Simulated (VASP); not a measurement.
Here is a VASP 6.6.1 calculation.

Contents of INCAR:

```
SYSTEM = MgS
ALGO = Normal ; EDIFF = 1E-6
ENCUT = 600 ; GGA = PS
GGA_COMPAT = .FALSE. ; ISIF = 2
ISMEAR = 0 ; LASPH = .TRUE.
LCHARG = .FALSE. ; LORBIT = 11
LORBMOM = .TRUE. ; LREAL = .FALSE.
LSORBIT = .TRUE. ; LWAVE = .FALSE.
MAGMOM = 0 0 0 0 0 0 ; NBANDS = 20
NELM = 200 ; PREC = Accurate
SIGMA = 0.01
```

KPOINTS

```
k-points
0
G
  6 6 6
  0 0 0
```

Contents of POSCAR:

```
MgS
1.0
    0.0000000000      2.7974445212      2.8660946544
    2.7974445212      0.0000000000      2.8660946544
    2.7974445212      2.7974445212      0.0000000000
Mg S
1 1
Direct
    0.0000000000      0.0000000000      0.0000000000
    0.2500000000      0.2500000000      0.2500000000
```

Potentials or basis: VASP PAW PBE potentials, release 64 (Mg, S).

Command:

```sh
$ cat potpaw_PBE.64/Mg/POTCAR potpaw_PBE.64/S/POTCAR > POTCAR
$ mpirun -np 1 vasp_ncl > vasp.out
```

(1) What does it give for the net moment?

(2) What does it give for the pressure?

Results:

(1) 0.00 μB per cell.

(2) 0.3 GPa.

Caveat: the PAW data sets were made with another functional, which shifts forces and pressure a little.

The PBEsol single point with spin-orbit coupling behind this (2 atoms in its input) took 91 s of wall time on one MPI rank of Intel Xeon 8481C. The host was shared, so the time is rough.
